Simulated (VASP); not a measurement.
Wanted: the native input for a VASP 6.6.1 run.

| Property | Result |
| --- | --- |
| Task | single point |
| Functional | PBE |
| Potentials or basis | VASP PAW PBE potentials, release 64 (In_d, P) |
| Cutoff | 520 eV |
| k mesh | 8 × 8 × 8 |
| Occupations | gaussian, width 0.05 eV |
| Spin | no spin polarisation |
| Dipole correction | no |
| Further INCAR settings | ALGO = Normal; EDIFF = 1e-06; NBANDS = 16 |

The structure of InP lies in POSCAR:

```
InP
1.0
    0.0073262500      2.9305000000      2.9305000000
    2.9305000000      0.0073262500      2.9305000000
    2.9378262500      2.9378262500      0.0000000000
In P
1 1
Direct
    0.0000000000      0.0000000000      0.0000000000
    0.7500000000      0.7500000000      0.7500000000
```

This cell differs from its parent crystal: strain +0.0050 x Voigt [0, 0, 0, 0, 0, 1].

The input as run:

INCAR

```
SYSTEM = InP
PREC = Accurate
ENCUT = 520
EDIFF = 1E-6
ISMEAR = 0
SIGMA = 0.05
LREAL = .False.
LASPH = .True.
NELM = 80
ALGO = Normal
ISIF = 2
LWAVE = .False.
LCHARG = .False.
GGA = PE
NBANDS = 16
```

KPOINTS

```
Automatic mesh
0
Gamma
  8 8 8
  0 0 0
```

Potentials or basis: VASP PAW PBE potentials, release 64 (In_d, P).

Run with:

```console
$ cat potpaw_PBE.64/In_d/POTCAR potpaw_PBE.64/P/POTCAR > POTCAR
$ mpirun -np 1 vasp_std > vasp.out
```

It gave:

| Item | Value |
| --- | --- |
| Pressure | 3.3 GPa |
| Largest force | 0.043 eV/Å |
| Band gap on the k mesh | 0.70 eV, direct |

Caveat: the cell differs from its parent crystal (strain +0.0050 x Voigt [0, 0, 0, 0, 0, 1]); spin-orbit coupling is left out, which moves the levels of the heavy elements.

It took 57 s on 1 thread of Intel(R) Xeon(R) Platinum 8259CL CPU @ 2.50GHz (Skylake/Cascade Lake), on a shared host, peak memory 0.22 GiB.
